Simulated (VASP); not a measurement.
Set up this calculation in VASP 6.6.1, as the native input.

| Quantity | Value |
| --- | --- |
| Task | relaxation of cell and atoms |
| Functional | r2SCAN |
| Potentials or basis | VASP PAW PBE potentials, release 64 (Ir) |
| Cutoff | 600 eV |
| k mesh | 18 × 18 × 18 |
| Occupations | gaussian, width 0.1 eV |
| Spin | no spin polarisation |
| Target pressure | 4 GPa |
| Dipole correction | no |
| Further INCAR settings | ALGO = Normal; EDIFF = 1e-06; IBRION = 2; EDIFFG = -0.008; NSW = 70; ISIF = 3 |

Ir:

```
Ir
1.0
     0.00000    1.91543    1.91543
     1.91543    0.00000    1.91543
     1.91543    1.91543    0.00000
Ir
1
Direct
  0.00000 0.00000 0.00000
```

The input as run:

POSCAR

```
Ir
1.0
    0.0000000000      1.9154314058      1.9154314058
    1.9154314058      0.0000000000      1.9154314058
    1.9154314058      1.9154314058      0.0000000000
Ir
1
Direct
    0.0000000000      0.0000000000      0.0000000000
```

INCAR.step1

```
ALGO = Normal
EDIFF = 1E-4
ENCUT = 600
GGA = PE
ISMEAR = 0
LASPH = True
LCHARG = False
LREAL = False
LWAVE = True
NELM = 60
PREC = Accurate
SIGMA = 0.1
```

INCAR.step2

```
ALGO = Normal
EDIFF = 1E-6
EDIFFG = -0.008
ENCUT = 600
IBRION = 2
ISIF = 3
ISMEAR = 0
ISTART = 1
LASPH = True
LCHARG = False
LMIXTAU = True
LREAL = False
LWAVE = False
METAGGA = R2SCAN
NELM = 60
NSW = 70
PREC = Accurate
PSTRESS = 40.0
SIGMA = 0.1
```

KPOINTS

```
k-points
0
Gamma
  18 18 18
```

Potentials or basis: VASP PAW PBE potentials, release 64 (Ir).

The run is started by

```bash
$ cat potpaw_PBE.64/Ir/POTCAR > POTCAR
$ cp INCAR.step1 INCAR
$ mpirun -np 1 vasp_std > vasp.out
$ cp INCAR.step2 INCAR
$ mpirun -np 1 vasp_std > vasp.out
```

It gave:

- Relaxed volume: 14.15 Å³/atom
- Relaxed cell: a = 2.715 Å, b = 2.715 Å, c = 2.715 Å, α = 60.00°, β = 60.00°, γ = 60.00°
- Space group after relaxing (to 0.1 Å): Fm-3m (No. 225)
- Energy change on relaxing (the run minimises the enthalpy): -3.1 meV/atom
- Ionic steps: 3
- Pressure after relaxing: 4.0 GPa
- Band gap on the k mesh: zero (an odd number of electrons rules out a gap without spin polarisation)

Caveat: the cell is relaxed towards a set pressure, so the run minimises the enthalpy, not the energy; the PAW data sets were made with another functional, which shifts forces and pressure a little; spin-orbit coupling is left out, which moves the levels of the heavy elements.

Wall time 2.9 min on 1 thread of Intel(R) Xeon(R) Platinum 8375C CPU @ 2.90GHz (Ice Lake) (shared host), peak memory 0.18 GiB.
